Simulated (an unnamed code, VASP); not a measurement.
**Be2C: VASP beside the unnamed code**

```
C Be
1.0
     0.00000    2.13574    2.13574
     2.13574    0.00000    2.13574
     2.13574    2.13574    0.00000
C Be
1 2
Direct
  0.00000 0.00000 0.00000
  0.75000 0.75000 0.75000
  0.25000 0.25000 0.25000
```

Change from the starting cell: volume scaled by 0.96.

Alike in both runs: task single point; functional LDA; k mesh 11 × 11 × 11; occupations fermi-dirac, width 0.05 eV; no spin polarisation.

|  | VASP | unnamed code |
| --- | --- | --- |
| version | VASP 6.6.1 | unnamed code |
| potentials or method | VASP PAW LDA potentials, release 64 (C, Be), cutoff 600 eV | all-electron LAPW, scalar-relativistic |

The unnamed code gave:

```
gap on the k mesh at the Fermi level (eV) : 1.30
least direct gap on the mesh (eV)         : 4.10
pressure (GPa)                            : -0.6
```

Problem. Estimate VASP's values.

Solution. gap on the k mesh at the Fermi level (eV): 1.29; least direct gap on the mesh (eV): 4.10; pressure (GPa): 0.0.

LDA's correlation is that of Perdew and Zunger in VASP and of Perdew and Wang (1992) in the unnamed code. The unnamed code ran all-electron here, and VASP with PAW potentials.

Run times:

|  | VASP | unnamed code |
| --- | --- | --- |
| wall time | not given | 2.1 s |
| run on | 1 core | 2 threads |
| processor | Intel Xeon 6975P-C (Granite Rapids) | Arm Neoverse V1 |
| launch command | `mpirun -np 1 vasp_std > vasp.out` | `dft run input.yaml --threads 2 --pin off --max-ram 6144MiB --backend cpu --events-out ev --progress --plain --runs-dir out` |

Each time is that of a single run on a host shared with other jobs, which can slow it. A run may also have computed things that aren't shown. The unnamed code was a development build. These times show the scale of the cost.
